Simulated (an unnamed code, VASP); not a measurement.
Two plane-wave programs on BaLiMnF

```
CELL_PARAMETERS angstrom
4.09733 0.00000 0.00000
0.00000 4.09733 0.00000
0.00000 0.00000 9.57001
ATOMIC_POSITIONS crystal
Ba 0.25000 0.25000 0.32685
Ba 0.75000 0.75000 0.67315
Mn 0.25000 0.75000 0.00000
Mn 0.75000 0.25000 0.00000
Li 0.75000 0.75000 0.14426
Li 0.25000 0.25000 0.85574
F 0.25000 0.75000 0.50000
F 0.75000 0.25000 0.50000
```

Alike in both runs: functional PBE; k mesh 4 × 4 × 2; occupations fermi-dirac, width 0.0391 eV; no spin polarisation.

The unnamed code relaxed the structure, and its values are those at the end. VASP's run is a single point on that final structure, the one shown.

|  | VASP | unnamed code |
| --- | --- | --- |
| version | VASP 6.6.1 | unnamed code |
| potentials or method | VASP PAW PBE potentials, release 64 (Ba_sv, Mn_pv, Li_sv, F), cutoff 750 eV | PAW plane waves |
| valence electrons in the cell | 66 | 70 |

The unnamed code gave:

| Property | Result |
| --- | --- |
| gap on the k mesh at the Fermi level (eV) | none |
| pressure (GPa) | 0.0 |
| rms of the force components (eV/Å) | 0.000 |

Question: What did VASP give for the same quantities?

Answer: gap on the k mesh at the Fermi level (eV): none; pressure (GPa): 0.6; rms of the force components (eV/Å): 0.039.

A gap of «none» marks a metal or a gap that the smearing closes. VASP's potentials hold 66 valence electrons a cell and the unnamed code's 70, so a difference there can come from the potentials and not from the codes.

The k mesh is coarse, so the values compare programs but aren't converged. Neither program's run includes spin-orbit coupling.

Run times:

|  | unnamed code | VASP |
| --- | --- | --- |
| wall time | 199 s | not given |
| run on | 1 thread | 1 core |
| processor | Intel Xeon Platinum 8259CL (Skylake/Cascade Lake) | Intel Xeon 8259CL |
| launch command | `dft run input.yaml --threads 1 --pin off --max-ram 2560MiB --backend cpu --events-out ev --progress --plain --runs-dir out` | `mpirun -np 1 vasp_std > vasp.out` |

Each time is that of a single run on a host shared with other jobs, which can slow it. The unnamed code's time covers its whole relaxation, of 9 steps. The unnamed code was a development build. These times show the scale of the cost.
